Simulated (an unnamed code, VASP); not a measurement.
## Two plane-wave programs on Na3ScTlP3

File INCAR:

```
PREC = Accurate
ENCUT = 500
EDIFF = 1E-7
ISMEAR = 0
SIGMA = 0.1
LREAL = False
LASPH = True
NELM = 120
ALGO = Normal
ISIF = 3
LWAVE = False
LCHARG = False
GGA = PE
IBRION = 2
NSW = 80
EDIFFG = -0.001
GGA_COMPAT = False
NELMIN = 4
```

KPOINTS

```
Automatic mesh
0
Gamma
  6 6 4
```

The input POSCAR:

```
Na3ScTlP3
1.0
    5.3464350173      0.0000000000      0.0000000000
    0.0000000000      5.3464350173      0.0000000000
    0.0000000000      0.0000000000      8.3510539074
Na Sc Tl P
3 1 1 3
Direct
    0.0000000000      0.5000000000      0.9376139275
    0.5000000000      0.0000000000      0.9376139275
    0.0000000000      0.0000000000      0.3050321866
    0.0000000000      0.0000000000      0.6787584191
    0.5000000000      0.5000000000      0.5534893778
    0.0000000000      0.5000000000      0.5694324887
    0.5000000000      0.0000000000      0.5694324887
    0.0000000000      0.0000000000     -0.0239771961
```

Input for the unnamed code:

```yaml
crystal:
  lattice:
    - [5.3464350173, 0.0, 0.0]
    - [0.0, 5.3464350173, 0.0]
    - [0.0, 0.0, 8.3510539074]
  atoms:
    - { symbol: Na, position: [0.0, 0.5, 0.9376139275] }
    - { symbol: Na, position: [0.5, 0.0, 0.9376139275] }
    - { symbol: Na, position: [0.0, 0.0, 0.3050321866] }
    - { symbol: Sc, position: [0.0, 0.0, 0.6787584191] }
    - { symbol: Tl, position: [0.5, 0.5, 0.5534893778] }
    - { symbol: P, position: [0.0, 0.5, 0.5694324887] }
    - { symbol: P, position: [0.5, 0.0, 0.5694324887] }
    - { symbol: P, position: [0.0, 0.0, -0.0239771961] }
basis:
  ecutwfc: 420
kpoints:
  mp_grid: { grid: [6, 6, 4] }
hamiltonian:
  xc: pbe
scf:
  occupations: { method: gaussian, width: 0.1 }
output:
  forces: true
  stress: true
  eigenvalues: true
relax:
  adjacent_minimum: "off"
  f_tol: 0.001
  max_steps: 60
  cell: { stress_tol: 0.01 }
```

Alike in both runs: task relaxation of cell and atoms; functional PBE; k mesh 6 × 6 × 4; occupations gaussian, width 0.1 eV; no spin polarisation.

|  | VASP | unnamed code |
| --- | --- | --- |
| version | VASP 6.6.1 | unnamed code |
| potentials or method | VASP PAW PBE potentials, release 64 (Na_pv, Sc_sv, Tl_d, P) | scalar-relativistic, plane waves, PAW |
| plane-wave cutoff (eV) | 500 | 420 |
| valence electrons in the cell | 60 | 66 |

```csv
,VASP,unnamed code,unnamed code less VASP
"gap on the k mesh at the Fermi level, each at its own relaxed structure (eV)",none,none,-
relaxed volume (Å³/atom),29.84,29.85,+0.008
relaxed length of the cell vector where the two differ most in proportion (Å),8.351,8.353,+0.0016
```

A gap of «none» marks a metal or a gap that the smearing closes. VASP's potentials hold 60 valence electrons a cell and the unnamed code's 66, so a difference there can come from the potentials and not from the codes.

Neither program's run includes spin-orbit coupling.

Cost of the runs:

|  | unnamed code | VASP |
| --- | --- | --- |
| wall time | 13 s | not given |
| run on | 3 threads | 1 core |
| processor | AMD EPYC 9R45 (Zen 5) | virtual AMD Turin |
| launch command | `dft run input.yaml --threads 3 --pin off --max-ram 7680MiB --backend cpu --events-out ev --progress --plain --runs-dir out` | `mpirun -np 1 vasp_std > vasp.out` |

Each time is that of a single run on a host shared with other jobs, which can slow it. The unnamed code's time covers its whole relaxation, of 5 steps. The unnamed code was a development build. These times show the scale of the cost.
